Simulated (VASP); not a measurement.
Write the native input for VASP 6.6.1 that does the following.

| Item | Value |
| --- | --- |
| Task | single point |
| Functional | PBE |
| Potentials or basis | VASP PAW PBE potentials, release 64 (Pt) |
| Cutoff | 520 eV |
| k mesh | 15 × 15 × 15 |
| Occupations | fermi-dirac, width 0.05 eV |
| Spin | no spin polarisation |
| Dipole correction | no |
| Further INCAR settings | ALGO = Normal; EDIFF = 1e-06; NBANDS = 11 |

The structure of Pt lies in POSCAR:

```
Pt
1.0
   -1.5493196565      1.5493196565      1.5493196565
    1.5493196565     -1.5493196565      1.5493196565
    1.5493196565      1.5493196565     -1.5493196565
Pt
1
Direct
    0.0000000000      0.0000000000      0.0000000000
```

This cell differs from its parent crystal: volume scaled by 0.9405.

These files were run (other wordings do the same):

INCAR

```
SYSTEM = Pt
PREC = Accurate
ENCUT = 520
EDIFF = 1E-6
ISMEAR = -1
SIGMA = 0.05
LREAL = .False.
LASPH = .True.
NELM = 100
ALGO = Normal
ISIF = 2
LWAVE = .False.
LCHARG = .False.
GGA = PE
NBANDS = 11
```

KPOINTS

```
regular mesh
0
Gamma
  15 15 15
  0 0 0
```

Potentials or basis: VASP PAW PBE potentials, release 64 (Pt).

Run with:

```console
$ cat potpaw_PBE.64/Pt/POTCAR > POTCAR
$ mpirun -np 1 vasp_std > vasp.out
```

Results of the run:

```json
{
 "Pressure": "16.7 GPa",
 "Band gap on the k mesh": "zero (band 5 reaches 12.36 eV, above the bottom of band 6 at 10.03 eV)"
}
```

Caveat: spin-orbit coupling is left out, which moves the levels of the heavy elements.

It took 20 s on 1 thread of Intel(R) Xeon(R) Platinum 8375C CPU @ 2.90GHz (Ice Lake), with other jobs on the host, peak memory 0.14 GiB.
